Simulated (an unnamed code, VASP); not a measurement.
# Sc in VASP and in the unnamed code

```
CELL_PARAMETERS angstrom
3.17296 0.00000 0.00000
-1.58648 2.74787 0.00000
0.00000 0.00000 10.11432
ATOMIC_POSITIONS crystal
Sc 0.00000 0.00000 0.00000
Sc 0.00000 0.00000 0.50000
Sc 0.33333 0.66667 0.25000
Sc 0.66667 0.33333 0.75000
```

Alike in both runs: task single point; functional BLYP; k mesh 12 × 12 × 4; occupations fermi-dirac, width 0.1 eV; no spin polarisation.

|  | VASP | unnamed code |
| --- | --- | --- |
| version | VASP 6.6.1 | unnamed code |
| potentials or method | VASP PAW PBE potentials, release 64 (Sc_sv) | plane waves (420 eV) with PAW, scalar-relativistic |
| plane-wave cutoff (eV) | 520 | 420 |
| valence electrons in the cell | 44 | 44 |

```tsv
	VASP	unnamed code	unnamed code less VASP
pressure (GPa)	7.8	7.8	-0.03
traceless stress, the component that is largest in VASP (GPa)	0.18	0.17	-0.012
```

VASP's potentials were made for PBE, not for BLYP.

Run times:

|  | VASP | unnamed code |
| --- | --- | --- |
| wall time | not given | 4.7 s |
| run on | 1 core | 2 threads |
| processor | Intel Xeon Platinum 8488C (Sapphire Rapids) | Arm Neoverse V1 |
| launch command | `mpirun -np 1 vasp_std > vasp.out` | not recorded |

Each run was timed once on a shared host, so it is rough. A time includes anything else that the run computed. The unnamed code was a development build.
